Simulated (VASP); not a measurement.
Here is a VASP 6.6.1 calculation.

INCAR

```
SYSTEM = SnSe
ALGO = Normal ; EDIFF = 1E-6
ENCUT = 500 ; GGA = PE
GGA_COMPAT = .False. ; ISIF = 2
ISMEAR = 0 ; LASPH = .True.
LCHARG = .False. ; LREAL = .False.
LWAVE = .False. ; NBANDS = 28
NELM = 120 ; PREC = Accurate
SIGMA = 0.01
```

Contents of KPOINTS:

```
k-points
0
Gamma
  6 6 2
  0 0 0
```

Contents of POSCAR:

```
SnSe
1.0
    5.0747781426      0.0000000000      0.0000000000
   -2.5373890713      4.3948867901      0.0000000000
    0.0000000000      0.0000000000      6.1736757435
Sn Se
2 2
Direct
    0.3333333333      0.6666666667     -0.0391356268
    0.6666666667      0.3333333333      0.4608643732
    0.3333333333      0.6666666667      0.4141356268
    0.6666666667      0.3333333333      0.9141356268
```

Potentials or basis: VASP PAW PBE potentials, release 64 (Sn_d, Se).

Command:

```console
$ cat potpaw_PBE.64/Sn_d/POTCAR potpaw_PBE.64/Se/POTCAR > POTCAR
$ mpirun -np 1 vasp_std > vasp.out
```

Estimate the band gap on the k mesh.

0.87 eV.

Predict the pressure.

1.5 GPa.

Stress tensor (GPa, compression positive):
```
0.19 0.00 0.00
0.00 0.19 0.00
0.00 0.00 4.26
```

Caveat: the k points lie up to 0.51 Å⁻¹ apart; the structure was generated, so it needn't be the stable form of SnSe; spin-orbit coupling is left out, which moves the levels of the heavy elements. A k mesh can miss the band edges.

The PBE single point behind this (4 atoms in its input) took 50 s on one MPI rank of AMD EPYC 7R13 (Zen 3). The host was shared with other jobs, which can slow a run.
